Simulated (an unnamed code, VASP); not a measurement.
## Cs in VASP and in the unnamed code

```
Cs
1.0
     5.47611    0.00000    0.00000
    -2.73805    4.74245    0.00000
     0.00000    0.00000   13.51128
Cs
3
Direct
  0.00000 0.00000 0.00000
  0.33333 0.66667 0.33333
  0.66667 0.33333 0.66667
```

Alike in both runs: functional PBE; k mesh 9 × 9 × 4; occupations gaussian, width 0.1 eV; no spin polarisation.

The unnamed code relaxed the structure, and its values are those at the end. VASP's run is a single point on that final structure, the one shown.

|  | VASP | unnamed code |
| --- | --- | --- |
| version | VASP 6.6.1 | unnamed code |
| potentials or method | VASP PAW PBE potentials, release 64 (Cs_sv) | scalar-relativistic, plane waves, PAW |
| plane-wave cutoff (eV) | 500 | 420 |
| valence electrons in the cell | 27 | 27 |

```tsv
	VASP	unnamed code	unnamed code less VASP
gap on the k mesh at the Fermi level (eV)	none	none	-
pressure (GPa)	0.0	0.0	+0.01
```

A gap of «none» marks a metal or a gap that the smearing closes.

Neither program's run includes spin-orbit coupling.

Run times:

- unnamed code: 15 s of wall time on 1 thread of an AMD EPYC 9R45 (Zen 5), started by `dft run input.yaml --threads 1 --pin off --max-ram 2560MiB --backend cpu --events-out ev --progress --plain --runs-dir out`.

Each run was timed once on a host shared with other jobs, which can slow it. The unnamed code's time covers its whole relaxation, of 2 steps. The unnamed code was a development build. These times show the scale of the cost.
